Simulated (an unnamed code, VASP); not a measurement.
**Mo3H in VASP and in the unnamed code**

```
H Mo
1.0
     4.76696    0.00000    0.00000
     0.00000    4.76696    0.00000
     0.00000    0.00000    4.76696
H Mo
2 6
Direct
  0.00000 0.00000 0.00000
  0.50000 0.50000 0.50000
  0.25000 0.00000 0.50000
  0.50000 0.75000 0.00000
  0.75000 0.00000 0.50000
  0.50000 0.25000 0.00000
  0.00000 0.50000 0.75000
  0.00000 0.50000 0.25000
```

Change from the starting cell: species swapped into the V3Sb type (Pm-3n, No. 223).

Alike in both runs: functional PBE; k mesh 4 × 4 × 4; occupations gaussian, width 0.2 eV; no spin polarisation.

The unnamed code relaxed the structure, and its values are those at the end. VASP's run is a single point on that final structure, the one shown.

|  | VASP | unnamed code |
| --- | --- | --- |
| version | VASP 6.6.1 | unnamed code |
| potentials or method | VASP PAW PBE potentials, release 64 (H, Mo_sv) | scalar-relativistic, plane waves, PAW |
| plane-wave cutoff (eV) | 520 | 420 |
| valence electrons in the cell | 86 | 86 |

```tsv
	VASP	unnamed code	unnamed code less VASP
gap on the k mesh at the Fermi level (eV)	none	none	-
pressure (GPa)	0.7	0.1	-0.58
```

A gap of «none» marks a metal or a gap that the smearing closes. With one functional, cell and mesh, what is left measures potentials, basis and numerics.

How long it took:

- unnamed code: 15 s of wall time on 1 thread of an Arm Neoverse V2, started by `dft run input.yaml --threads 1 --pin off --max-ram 2560MiB --backend cpu --events-out ev --progress --plain --runs-dir out`.

Each time is that of a single run on a shared host, so it is rough. The unnamed code's time covers its whole relaxation, of 5 steps. The unnamed code was a development build.
